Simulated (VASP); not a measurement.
# Ir (I4_1/amd) in VASP: further runs

The runs below take Ir through single point, relaxation of shape and atoms at fixed volume, with PBE.

All numbers are computed with VASP 6.6.1; they aren't measurements. Logs are shortened: lines on timing, memory, paths and dates and some standing lists are left out, and cuts for length are marked.

### Step 1. The cell of the first run

Symmetry: I4_1/amd, No. 141, tetragonal system. The conventional cell has a = 4.308 Å, b = 4.308 Å, c = 2.377 Å, α = 90.00°, β = 90.00°, γ = 90.00°. Ir (site symmetry -4m2) has 10 Ir at 2.23 to 2.80 Å within 3.0 Å.

### Step 2. Single point, PBE

File INCAR:

```
SYSTEM = Ir
ALGO = Normal
EDIFF = 1E-6
ENCUT = 560
GGA = PE
GGA_COMPAT = .False.
ISIF = 2
ISMEAR = -1
LASPH = .True.
LCHARG = .False.
LREAL = .False.
LWAVE = .False.
NBANDS = 24
NELM = 120
PREC = Accurate
SIGMA = 0.05
```

File KPOINTS:

```
k-points
0
Gamma
  18 18 18
  0 0 0
```

File POSCAR:

```
Ir
1.0
   -2.1541042379      2.1541042379      1.1882638853
    2.1541042379     -2.1541042379      1.1882638853
    2.1541042379      2.1541042379     -1.1882638853
Ir
2
Direct
   -0.3750000000     -0.1250000000     -0.2500000000
    0.3750000000      0.1250000000      0.2500000000
```

Potentials or basis: VASP PAW PBE potentials, release 64 (Ir_sv_GW).

Run with:

```console
$ cat potpaw_PBE.64/Ir_sv_GW/POTCAR > POTCAR
$ mpirun -np 1 vasp_std > vasp.out
```

OUTCAR:

```text
SYSTEM = Ir
   EDIFF = 1E-6
   ENCUT = 560
   GGA = PE
   ISIF = 2
   ISMEAR = -1
   LASPH = .True.
   LREAL = .False.
   NELM = 120
   PREC = Accurate

 ion  position               nearest neighbor table
   1  0.625  0.875  0.750-   2 2.23   2 2.23   2 2.23   2 2.23   2 2.80   2 2.80   2 2.80   2 2.80

   2  0.375  0.125  0.250-   1 2.23   1 2.23   1 2.23   1 2.23   1 2.80   1 2.80   1 2.80   1 2.80

  LATTYP: Found a body centered tetragonal cell.
 ALAT       =     4.3082084758
 C/A-ratio  =     0.5516278481

  Lattice vectors:

 A1 = (  -2.1541042379,   2.1541042379,   1.1882638853)
 A2 = (   2.1541042379,  -2.1541042379,   1.1882638853)
 A3 = (   2.1541042379,   2.1541042379,  -1.1882638853)

Analysis of symmetry for initial positions (statically):
=====================================================================
 Subroutine PRICEL returns:
 Original cell was already a primitive cell.

 Routine SETGRP: Setting up the symmetry group for a
 body centered tetragonal supercell.

 Subroutine GETGRP returns: Found 16 space group operations
 (whereof  4 operations were pure point group operations)
 out of a pool of 16 trial point group operations.

The static configuration has the point symmetry C_2h.
 The point group associated with its full space group is D_4h.

Analysis of symmetry for dynamics (positions and initial velocities):
=====================================================================
 Subroutine PRICEL returns:
 Original cell was already a primitive cell.

 Routine SETGRP: Setting up the symmetry group for a
 body centered tetragonal supercell.

 Subroutine GETGRP returns: Found 16 space group operations
 (whereof  4 operations were pure point group operations)
 out of a pool of 16 trial point group operations.

The dynamic configuration has the point symmetry C_2h.
 The point group associated with its full space group is D_4h.

 Subroutine INISYM returns: Found 16 space group operations
 (whereof  4 operations are pure point group operations),
 and found     1 'primitive' translations

----------------------------------------------------------------------------------------

                                     Primitive cell

  volume of cell :      22.0550

  direct lattice vectors                    reciprocal lattice vectors
    -2.154104238  2.154104238  1.188263885     0.000000000  0.232115044  0.420781954
     2.154104238 -2.154104238  1.188263885     0.232115044  0.000000000  0.420781954
     2.154104238  2.154104238 -1.188263885     0.232115044  0.232115044  0.000000000

  length of vectors
     3.269908439  3.269908439  3.269908439     0.480556809  0.480556809  0.328260243

  position of ions in fractional coordinates (direct lattice)
     0.625000000  0.875000000  0.750000000
     0.375000000  0.125000000  0.250000000

  ion indices of the primitive-cell ions
   primitive index   ion index
                 1           1
                 2           2

----------------------------------------------------------------------------------------

 KPOINTS: k-points

Automatic generation of k-mesh.
 Grid dimensions read from file:
 generate k-points for:   18   18   18

 Generating k-lattice:

  Cartesian coordinates                     Fractional coordinates (reciprocal lattice)
     0.000000000  0.012895280  0.023376775     0.055555556 -0.000000000  0.000000000
     0.012895280  0.000000000  0.023376775    -0.000000000  0.055555556  0.000000000
     0.012895280  0.012895280  0.000000000     0.000000000  0.000000000  0.055555556

  Length of vectors
     0.026697601  0.026697601  0.018236680

  Shift w.r.t. Gamma in fractional coordinates (k-lattice)
     0.000000000  0.000000000  0.000000000

 Subroutine IBZKPT returns following result:
 ===========================================

 Found    480 irreducible k-points:

 Following reciprocal coordinates:
            Coordinates               Weight
  0.000000  0.000000  0.000000      1.000000
  0.055556  0.000000 -0.000000      8.000000
  0.111111  0.000000 -0.000000      8.000000
  0.166667  0.000000 -0.000000      8.000000
  0.222222 -0.000000  0.000000      8.000000
  0.277778 -0.000000  0.000000      8.000000
[... 16 lines left out ...]
 -0.277778  0.055556 -0.000000     16.000000
 -0.222222  0.055556 -0.000000     16.000000
 [... further k-points ...]
   k-points           NKPTS =    480   k-points in BZ     NKDIM =    480   number of bands    NBANDS=     24
   number of dos      NEDOS =    301   number of ions     NIONS =      2
   total plane-waves  NPLWV =  21952
   dimension x,y,z NGX =    28 NGY =   28 NGZ =   28
   dimension x,y,z NGXF=    56 NGYF=   56 NGZF=   56
   ions per type =               2
   NGX,Y,Z   is equivalent  to a cutoff of  14.24, 14.24, 14.24 a.u.
   NGXF,Y,Z  is equivalent  to a cutoff of  28.47, 28.47, 28.47 a.u.
 SYSTEM =  Ir
   PREC   = accura    normal or accurate (medium, high low for compatibility)
   ISTART =      0    job   : 0-new  1-cont  2-samecut
   ICHARG =      2    charge: 1-file 2-atom 10-const
   ISPIN  =      1    spin polarized calculation?
   LNONCOLLINEAR =      F non collinear calculations
   LSORBIT =      F    spin-orbit coupling
   LASPH  =      T    aspherical Exc in radial PAW
   ENCUT  =  560.0 eV  41.16 Ry    6.42 a.u.   6.31  6.31  6.31*2*pi/ulx,y,z
   NELM   =    120;   NELMIN=  2; NELMDL= -5     # of ELM steps
   EDIFF  = 0.1E-05   stopping-criterion for ELM
   LREAL  =      F    real-space projection
   EDIFFG = 0.1E-04   stopping-criterion for IOM
   NSW    =      0    number of steps for IOM
   IBRION =     -1    ionic relax: 0-MD 1-quasi-New 2-CG
   NFREE  =      0    steps in history (QN), initial steepest desc. (CG)
   ISIF   =      2    stress and relaxation
   ISYM   =      2    0-nonsym 1-usesym 2-fastsym
   POTIM  = 0.5000    time-step for ionic-motion
   TEBEG  =    0.0;   TEEND  =   0.0 temperature during run
   PSTRESS=    0.0 pullay stress
   NELECT =      34.0000    total number of electrons
   NUPDOWN=      -1.0000    fix difference up-down
   EMIN   =  10.00;   EMAX   =-10.00  energy-range for DOS
   EFERMI =   0.00;   METHOD = LEGACY
   ISMEAR =    -1;   SIGMA  =   0.05  broadening in eV -4-tet -1-fermi 0-gaus
   EFERMI_NEDOS =   21; number of points for ismear=-14 and -15
   IALGO  =     38    algorithm
   IMIX   =      4    mixing-type and parameters
     AMIX     =   0.40;   BMIX     =  1.00
     AMIX_MAG =   1.60;   BMIX_MAG =  1.00
  volume/ion in A,a.u.               =      11.03        74.42
  Fermi-wavevector in a.u.,A,eV,Ry     =   1.891178  3.573808 48.661965  3.576554
  Thomas-Fermi vector in A             =   2.932379
   LORBIT       =      0    0 simple, 1 ext, 2 COOP (PROOUT), +10 PAW based schemes
   GGA     = PE    functional components
   LHFCALC =     F    Hartree Fock is set to
   AEXX    =    0.0000 exact exchange contribution
   IVDW    =     0    specifies the selected vdW correction
   LEPSILON=     F    determine dielectric tensor
   LRPA    =     F    only Hartree local field effects (RPA)
 non-spin polarized calculation
  energy-cutoff  :      560.00
  volume of cell :       22.05
 maximum number of plane-waves:       689
 NGX is ok and might be reduce to    28

 number of electron      34.0000000 magnetization

 Free energy of the ion-electron system (eV)
  ---------------------------------------------------
  ext. energy  EPLUGINS =         0.00000000
  ---------------------------------------------------
  free energy    TOTEN  =       -11.50937047 eV

  energy without entropy =      -11.49911058  energy(sigma->0) =      -11.50424053

 E-fermi :  18.0699     XC(G=0): -16.1056

 val. band max:       18.0681883501   @ k =  -0.2222   0.3889   0.1667
 cond. band min:      18.0706646529   @ k =  -0.4444   0.2778   0.0000
 fundamental gap:      0.0024763028
 Fermi energy:        18.0699353438

 k-point     1 :       0.0000    0.0000    0.0000
  band No.  band energies     occupation
      1     -75.5937      2.00000
      2     -75.0439      2.00000
      3     -33.5321      2.00000
      4     -33.5321      2.00000
      5     -31.5316      2.00000
      6     -31.4959      2.00000
[... 16 lines left out ...]
     23      35.6050      0.00000
     24      39.0898      0.00000

 k-point     2 :       0.0556    0.0000   -0.0000
  band No.  band energies     occupation
      1     -75.5859      2.00000
      2     -75.0437      2.00000
      3     -33.5282      2.00000
      4     -33.5089      2.00000
      5     -31.5895      2.00000
      6     -31.5491      2.00000
[... 16 lines left out ...]
     23      35.9504      0.00000
     24      38.8607      0.00000

 k-point     3 :       0.1111    0.0000   -0.0000
  band No.  band energies     occupation
      1     -75.5646      2.00000
      2     -75.0430      2.00000
      3     -33.5168      2.00000
      4     -33.4424      2.00000
      5     -31.7474      2.00000
      6     -31.6984      2.00000
[... 16 lines left out ...]
     23      36.9196      0.00000
     24      38.1563      0.00000

 k-point     4 :       0.1667    0.0000   -0.0000
  band No.  band energies     occupation
      1     -75.5314      2.00000
      2     -75.0425      2.00000
      3     -33.4991      2.00000
      4     -33.3433      2.00000
      5     -31.9854      2.00000
      6     -31.9069      2.00000
[... 16 lines left out ...]
     23      37.0138      0.00000
     24      37.3601      0.00000

 k-point     5 :       0.2222   -0.0000    0.0000
  band No.  band energies     occupation
      1     -75.4891      2.00000
      2     -75.0432      2.00000
      3     -33.4774      2.00000
      4     -33.2314      2.00000
      5     -32.2716      2.00000
      6     -32.1333      2.00000
[... 451 lines left out ...]
 k-point    22 :      -0.3333    0.0556    0.0000
  band No.  band energies     occupation
      1     -75.4234      2.00000
      2     -75.0641      2.00000
      3     -33.4618      2.00000
      4     -33.0542      2.00000
      5     -32.6143      2.00000
      6     -32.2647      2.00000
[... 16 lines left out ...]
     23      35.2506      0.00000
     24      35.5639      0.00000

 k-point    23 :      -0.2778    0.0556   -0.0000
  band No.  band energies     occupation
      1     -75.4716      2.00000
      2     -75.0602      2.00000
      3     -33.4833      2.00000
      4     -33.1255      2.00000
      5     -32.3321      2.00000
      6     -32.1036      2.00000
[... 16 lines left out ...]
     23      35.4354      0.00000
     24      35.8510      0.00000

 k-point    24 :      -0.2222    0.0556   -0.0000
  band No.  band energies     occupation
      1     -75.5164      2.00000
      2     -75.0575      2.00000
      3     -33.5021      2.00000
      4     -33.2476      2.00000
      5     -32.0485      2.00000
      6     -31.8923      2.00000
[... 16 lines left out ...]
     23      36.6473      0.00000
     24      36.8913      0.00000

 [... further k-points ...]

------------------------ aborting loop because EDIFF is reached ----------------------------------------

  FORCE on cell =-STRESS in cart. coord.  units (eV):
  Direction    XX          YY          ZZ          XY          YZ          ZX
  --------------------------------------------------------------------------------------
  -------------------------------------------------------------------------------------
  Total       36.6019566     36.6019566     36.5215992      0.0000000     -0.0000000      0.0000000
  in kB     2658.9401668   2658.9401668   2653.1026236      0.0000000     -0.0000000      0.0000000
  external PRESSURE =    2656.9943190 kB  Pullay stress =       0.0000000 kB

 VOLUME and BASIS-vectors are now :
 -----------------------------------------------------------------------------
  energy-cutoff  :      560.00
  volume of cell :       22.05
      direct lattice vectors                 reciprocal lattice vectors
    -2.154104238  2.154104238  1.188263885     0.000000000  0.232115044  0.420781954
     2.154104238 -2.154104238  1.188263885     0.232115044  0.000000000  0.420781954
     2.154104238  2.154104238 -1.188263885     0.232115044  0.232115044  0.000000000

 POSITION                                       TOTAL-FORCE (eV/Angst)
 -----------------------------------------------------------------------------------
      2.15410      1.07705      0.89120         0.000000     -0.000000      0.000000
      0.00000      1.07705      0.29707        -0.000000      0.000000     -0.000000
 -----------------------------------------------------------------------------------
    total drift:                               -0.000000      0.000000     -0.000000

  FREE ENERGIE OF THE ION-ELECTRON SYSTEM (eV)
  ---------------------------------------------------
  free  energy   TOTEN  =       -11.5093704667 eV

  energy  without entropy=      -11.4991105837  energy(sigma->0) =      -11.50424053
```

It took 4.2 min on 1 thread of AMD EPYC 7R13 (Zen 3), shared host; peak memory 0.33 GiB.

Results:

* Free energy: -11.5094 eV
* Pressure: 265.7 GPa
* Band gap on the k mesh: zero (bands 17 and 18 overlap by 4.69 eV)

Caveat: the cell stands under pressure; spin-orbit coupling is left out, which moves the levels of the heavy elements.

[end of part 1 of 2]
